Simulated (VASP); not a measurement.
# SrO (Fm-3m) in VASP: single point with r2SCAN

Aim: the single point of SrO with r2SCAN.

Everything below comes from runs of VASP 6.6.1. Logs are shortened: lines on timing, memory, paths and dates and some standing lists are left out, and cuts for length are marked.

## Step 1: The cell of the first run

The structure is cubic, space group Fm-3m (No. 225). The conventional cell has a = 5.195 Å, b = 5.195 Å, c = 5.195 Å, α = 90.00°, β = 90.00°, γ = 90.00°. Sr (site symmetry m-3m) has 6 O at 2.60 Å within 3.4 Å. O (site symmetry m-3m) has 6 Sr at 2.60 Å within 3.4 Å.

## Step 2: Single point, r2SCAN

The input, POSCAR:

```
SrO
1.0
    0.0000000000      2.5973742693      2.5973742693
    2.5973742693      0.0000000000      2.5973742693
    2.5973742693      2.5973742693      0.0000000000
Sr O
1 1
Direct
    0.0000000000      0.0000000000      0.0000000000
    0.5000000000      0.5000000000      0.5000000000
```

The input, INCAR.step1:

```
PREC = Accurate
ENCUT = 660
ISMEAR = 0
SIGMA = 0.02
LREAL = F
LASPH = T
NELM = 120
NBANDS = 15
GGA = PE
ALGO = Normal
EDIFF = 1E-5
LWAVE = T
LCHARG = F
GGA_COMPAT = F
```

The input, INCAR.step2:

```
PREC = Accurate
ENCUT = 660
EDIFF = 1E-6
ISMEAR = 0
SIGMA = 0.02
LREAL = F
LASPH = T
NELM = 120
ALGO = Normal
ISIF = 2
LWAVE = F
LCHARG = F
METAGGA = R2SCAN
LMIXTAU = T
NBANDS = 15
ISTART = 1
GGA_COMPAT = F
```

The input, KPOINTS:

```
Automatic mesh
0
Gamma
  8 8 8
```

Potentials or basis: VASP PAW PBE potentials, release 64 (Sr_sv, O).

Run with:

```sh
$ cat potpaw_PBE.64/Sr_sv/POTCAR potpaw_PBE.64/O/POTCAR > POTCAR
$ cp INCAR.step1 INCAR
$ mpirun -np 1 vasp_std > vasp.out
$ cp INCAR.step2 INCAR
$ mpirun -np 1 vasp_std > vasp.out
```

OUTCAR:

```text
PREC = Accurate
   ENCUT = 660
   EDIFF = 1E-6
   ISMEAR = 0
   LREAL = F
   LASPH = T
   NELM = 120
   ISIF = 2
   METAGGA = R2SCAN
   ISTART = 1

 ion  position               nearest neighbor table
   1  0.000  0.000  0.000-   2 2.60   2 2.60   2 2.60   2 2.60   2 2.60   2 2.60
   2  0.500  0.500  0.500-   1 2.60   1 2.60   1 2.60   1 2.60   1 2.60   1 2.60

  LATTYP: Found a face centered cubic cell.
 ALAT       =     5.1947485386

  Lattice vectors:

 A1 = (   0.0000000000,   2.5973742693,   2.5973742693)
 A2 = (   2.5973742693,   0.0000000000,   2.5973742693)
 A3 = (   2.5973742693,   2.5973742693,   0.0000000000)

Analysis of symmetry for initial positions (statically):
=====================================================================
 Subroutine PRICEL returns:
 Original cell was already a primitive cell.

 Routine SETGRP: Setting up the symmetry group for a
 face centered cubic supercell.

 Subroutine GETGRP returns: Found 48 space group operations
 (whereof 48 operations were pure point group operations)
 out of a pool of 48 trial point group operations.

The static configuration has the point symmetry O_h .

Analysis of symmetry for dynamics (positions and initial velocities):
=====================================================================
 Subroutine PRICEL returns:
 Original cell was already a primitive cell.

 Routine SETGRP: Setting up the symmetry group for a
 face centered cubic supercell.

 Subroutine GETGRP returns: Found 48 space group operations
 (whereof 48 operations were pure point group operations)
 out of a pool of 48 trial point group operations.

The dynamic configuration has the point symmetry O_h .

 Subroutine INISYM returns: Found 48 space group operations
 (whereof 48 operations are pure point group operations),
 and found     1 'primitive' translations

----------------------------------------------------------------------------------------

                                     Primitive cell

  volume of cell :      35.0456

  direct lattice vectors                    reciprocal lattice vectors
     0.000000000  2.597374269  2.597374269    -0.192502099  0.192502099  0.192502099
     2.597374269  0.000000000  2.597374269     0.192502099 -0.192502099  0.192502099
     2.597374269  2.597374269  0.000000000     0.192502099  0.192502099 -0.192502099

  length of vectors
     3.673241918  3.673241918  3.673241918     0.333423417  0.333423417  0.333423417

  position of ions in fractional coordinates (direct lattice)
     0.000000000  0.000000000  0.000000000
[... 88 lines left out ...]
   PSTRESS=    0.0 pullay stress
   NELECT =      16.0000    total number of electrons
   NUPDOWN=      -1.0000    fix difference up-down
   EMIN   =  10.00;   EMAX   =-10.00  energy-range for DOS
   EFERMI =   0.00;   METHOD = LEGACY
   ISMEAR =     0;   SIGMA  =   0.02  broadening in eV -4-tet -1-fermi 0-gaus
   EFERMI_NEDOS =   21; number of points for ismear=-14 and -15
   IALGO  =     38    algorithm
   IMIX   =      4    mixing-type and parameters
     AMIX     =   0.40;   BMIX     =  1.00
     AMIX_MAG =   1.60;   BMIX_MAG =  1.00
  volume/ion in A,a.u.               =      17.52       118.25
  Fermi-wavevector in a.u.,A,eV,Ry     =   1.260580  2.382150 21.620488  1.589061
  Thomas-Fermi vector in A             =   2.394082
   LORBIT       =      0    0 simple, 1 ext, 2 COOP (PROOUT), +10 PAW based schemes
   METAGGA = R2SCAN    functional components
   LHFCALC =     F    Hartree Fock is set to
   AEXX    =    0.0000 exact exchange contribution
   IVDW    =     0    specifies the selected vdW correction
   LEPSILON=     F    determine dielectric tensor
   LRPA    =     F    only Hartree local field effects (RPA)
 non-spin polarized calculation
 Gauss-broadening in eV      SIGMA  =   0.02
  energy-cutoff  :      660.00
  volume of cell :       35.05
 maximum number of plane-waves:      1365
   NGX = 15   NGY = 15   NGZ = 15

 number of electron      16.0000001 magnetization

 Free energy of the ion-electron system (eV)
  ---------------------------------------------------
  ext. energy  EPLUGINS =         0.00000000
  ---------------------------------------------------
  free energy    TOTEN  =       -27.05858723 eV

  energy without entropy =      -27.05858723  energy(sigma->0) =      -27.05858723

 E-fermi :   1.3034     XC(G=0): -10.4283

 val. band max:        1.1999235215   @ k =   0.0000   0.0000   0.0000
 cond. band min:       4.9588886866   @ k =   0.5000   0.5000   0.0000
 fundamental gap:      3.7589651650
 Fermi energy:         1.3033591101

 k-point     1 :       0.0000    0.0000    0.0000
  band No.  band energies     occupation
      1     -32.3833      2.00000
      2     -14.7892      2.00000
      3     -13.4366      2.00000
      4     -13.4366      2.00000
      5     -13.4366      2.00000
      6       1.1999      2.00000
      7       1.1999      2.00000
      8       1.1999      2.00000
      9       5.6354      0.00000
     10       7.9085      0.00000
     11       7.9085      0.00000
     12       7.9085      0.00000
     13      10.1609      0.00000
     14      10.1609      0.00000
[... 401 lines left out ...]
      2     -15.7944      2.00000
      3     -13.7787      2.00000
      4     -13.6422      2.00000
      5     -12.7575      2.00000
      6      -0.3023      2.00000
      7       0.3722      2.00000
      8       0.4377      2.00000
      9       8.0018      0.00000
     10       8.3676      0.00000
     11      10.9597      0.00000
     12      11.1391      0.00000
     13      13.2729      0.00000
     14      14.5596      0.00000
     15      15.2068      0.00000

 [... further k-points ...]

------------------------ aborting loop because EDIFF is reached ----------------------------------------

  FORCE on cell =-STRESS in cart. coord.  units (eV):
  Direction    XX          YY          ZZ          XY          YZ          ZX
  --------------------------------------------------------------------------------------
  -------------------------------------------------------------------------------------
  Total       -0.3154580     -0.3154580     -0.3154580      0.0000000      0.0000000      0.0000000
  in kB      -14.4217685    -14.4217685    -14.4217685      0.0000000      0.0000000      0.0000000
  external PRESSURE =     -14.4217685 kB  Pullay stress =       0.0000000 kB

 VOLUME and BASIS-vectors are now :
 -----------------------------------------------------------------------------
  energy-cutoff  :      660.00
  volume of cell :       35.05
      direct lattice vectors                 reciprocal lattice vectors
     0.000000000  2.597374269  2.597374269    -0.192502099  0.192502099  0.192502099
     2.597374269  0.000000000  2.597374269     0.192502099 -0.192502099  0.192502099
     2.597374269  2.597374269  0.000000000     0.192502099  0.192502099 -0.192502099

 POSITION                                       TOTAL-FORCE (eV/Angst)
 -----------------------------------------------------------------------------------
      0.00000      0.00000      0.00000        -0.000000     -0.000000      0.000000
      2.59737      2.59737      2.59737         0.000000      0.000000     -0.000000
 -----------------------------------------------------------------------------------
    total drift:                                0.000000     -0.000000      0.000000

  FREE ENERGIE OF THE ION-ELECTRON SYSTEM (eV)
  ---------------------------------------------------
  free  energy   TOTEN  =       -27.0585872340 eV

  energy  without entropy=      -27.0585872340  energy(sigma->0) =      -27.05858723
```

OSZICAR.step1:

```text
N       E                     dE             d eps       ncg     rms          rms(c)
DAV:   1     0.812936859436E+02    0.81294E+02   -0.97709E+03   870   0.125E+03
DAV:   2    -0.105338729577E+02   -0.91828E+02   -0.83714E+02  1178   0.245E+02
DAV:   3    -0.141722238879E+02   -0.36384E+01   -0.36190E+01  1151   0.439E+01
DAV:   4    -0.142546831595E+02   -0.82459E-01   -0.82447E-01  1128   0.610E+00
DAV:   5    -0.142558012025E+02   -0.11180E-02   -0.11180E-02  1055   0.601E-01    0.155E+01
DAV:   6    -0.122178536368E+02    0.20379E+01   -0.67791E+00   891   0.193E+01    0.183E+01
DAV:   7    -0.120676813325E+02    0.15017E+00   -0.31993E-01  1003   0.499E+00    0.106E+01
DAV:   8    -0.120562326820E+02    0.11449E-01   -0.12387E-01  1101   0.355E+00    0.386E-01
DAV:   9    -0.120574026872E+02   -0.11700E-02   -0.61669E-03  1077   0.505E-01    0.237E-01
DAV:  10    -0.120578531515E+02   -0.45046E-03   -0.46244E-04   975   0.207E-01    0.913E-02
DAV:  11    -0.120580061174E+02   -0.15297E-03   -0.15951E-04   919   0.956E-02    0.280E-02
DAV:  12    -0.120580251033E+02   -0.18986E-04   -0.28968E-05   925   0.401E-02    0.257E-02
DAV:  13    -0.120580250764E+02    0.26806E-07   -0.17074E-06   645   0.118E-02
   1 F= -.12058025E+02 E0= -.12058025E+02  d E =-.218795E-42
```

Wall time 63 s (1 thread of Intel Xeon 8481C, shared host); peak memory 0.2 GiB.

Results:

```yaml
Free_energy: -27.0586 eV
Pressure: -1.4 GPa
Band_gap_on_the_k_mesh: 3.76 eV (least direct gap 3.86 eV)
```

Caveat: the PAW data sets were made with another functional, which shifts forces and pressure a little. A k mesh can miss the band edges.
